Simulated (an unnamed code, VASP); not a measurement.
**Cd3SnS4: VASP beside the unnamed code**

```
CELL_PARAMETERS angstrom
2.98436 1.72302 6.07904
-2.98436 1.72302 6.07904
0.00000 -3.44604 6.07904
ATOMIC_POSITIONS crystal
Cd 0.50000 0.50000 0.00000
Cd 0.00000 0.50000 0.50000
Cd 0.50000 0.00000 0.50000
Sn 0.50000 0.50000 0.50000
S 0.39069 0.39069 0.39069
S 0.60931 0.60931 0.60931
S 0.29035 0.29035 0.29035
S 0.70965 0.70965 0.70965
```

Alike in both runs: task relaxation of cell and atoms; functional PBE; k mesh 3 × 3 × 3; occupations gaussian, width 0.15 eV; no spin polarisation.

|  | VASP | unnamed code |
| --- | --- | --- |
| version | VASP 6.6.1 | unnamed code |
| potentials or method | VASP PAW PBE potentials, release 64 (Cd, Sn_d, S), cutoff 600 eV | scalar-relativistic, plane waves, PAW |
| valence electrons in the cell | 74 | 98 |

|  | VASP | unnamed code | unnamed code less VASP |
| --- | --- | --- | --- |
| gap on the k mesh at the Fermi level, each at its own relaxed structure (eV) | 0.78 | 0.77 | -0.009 |
| relaxed volume (Å³/atom) | 46.60 | 46.05 | -0.554 |
| relaxed length of the cell vector where the two differ most in proportion (Å) | 9.896 | 9.816 | -0.0803 |

VASP's potentials hold 74 valence electrons a cell and the unnamed code's 98, so a difference there can come from the potentials and not from the codes.

The k mesh is coarse, so the values compare programs but aren't converged. Noted on VASP's run: the volume moved by over 15 %.

Cost of the runs:

|  | VASP | unnamed code |
| --- | --- | --- |
| wall time | not given | 275 s |
| run on | 1 core | 1 thread |
| processor | Intel Xeon Platinum 8488C (Sapphire Rapids) | Intel Xeon at 2.5 GHz (Skylake/Cascade Lake) |
| launch command | `mpirun -np 1 vasp_std > vasp.out` | `dft run input.yaml --threads 1 --pin off --max-ram 2560MiB --backend cpu --events-out ev --progress --plain --runs-dir out` |

Each time is that of a single run on a shared host, so it is rough. The unnamed code's time covers its whole relaxation, of 17 steps. The unnamed code was a development build.
